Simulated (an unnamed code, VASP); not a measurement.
## Tl3ICl2 in VASP and in the unnamed code

```xyz
6
Lattice="5.2391 0.0000 0.0000 -2.6195 4.5372 0.0000 0.0000 0.0000 8.9192" Properties=species:S:1:pos:R:3 pbc="T T T"
Tl    0.0000    3.0248    6.9909
Tl    2.6195    1.5124    1.9283
Tl    0.0000    0.0000    4.4596
I     0.0000    0.0000    0.0000
Cl    0.0000    3.0248    3.2309
Cl    2.6195    1.5124    5.6882
```

Change from the starting cell: species swapped into the Li3PrBi2 type (P-3m1, No. 164).

Alike in both runs: functional PBE; k mesh 3 × 3 × 2; occupations gaussian, width 0.15 eV; no spin polarisation.

The unnamed code relaxed the structure, and its values are those at the end. VASP's run is a single point on that final structure, the one shown.

```csv
,VASP,unnamed code
version,VASP 6.6.1,unnamed code
potentials or method,"VASP PAW PBE potentials, release 64 (Tl_d, I, Cl)","scalar-relativistic, plane waves, PAW"
plane-wave cutoff (eV),520,420
valence electrons in the cell,60,70
```

The unnamed code gave:

```
gap on the k mesh at the Fermi level (eV) : 2.40
least direct gap on the mesh (eV)         : 2.41
pressure (GPa)                            : 0.0
rms of the force components (eV/Å)        : 0.028
```

Which values does VASP return?

gap on the k mesh at the Fermi level (eV): 2.41; least direct gap on the mesh (eV): 2.42; pressure (GPa): 0.0; rms of the force components (eV/Å): 0.028.

VASP's potentials hold 60 valence electrons a cell and the unnamed code's 70, so a difference there can come from the potentials and not from the codes.

The k mesh is coarse, so the values compare programs but aren't converged. Spin-orbit coupling is off throughout.

Cost of the runs:

- unnamed code: 129 s of wall time on 1 thread of an Intel Xeon at 2.5 GHz (Skylake/Cascade Lake), started by `dft run input.yaml --threads 1 --pin off --max-ram 2560MiB --backend cpu --events-out ev --progress --plain --runs-dir out`.

Each run was timed once on a shared host, so it is rough. The unnamed code's time covers its whole relaxation, of 12 steps. The unnamed code was a development build. These times show the scale of the cost.
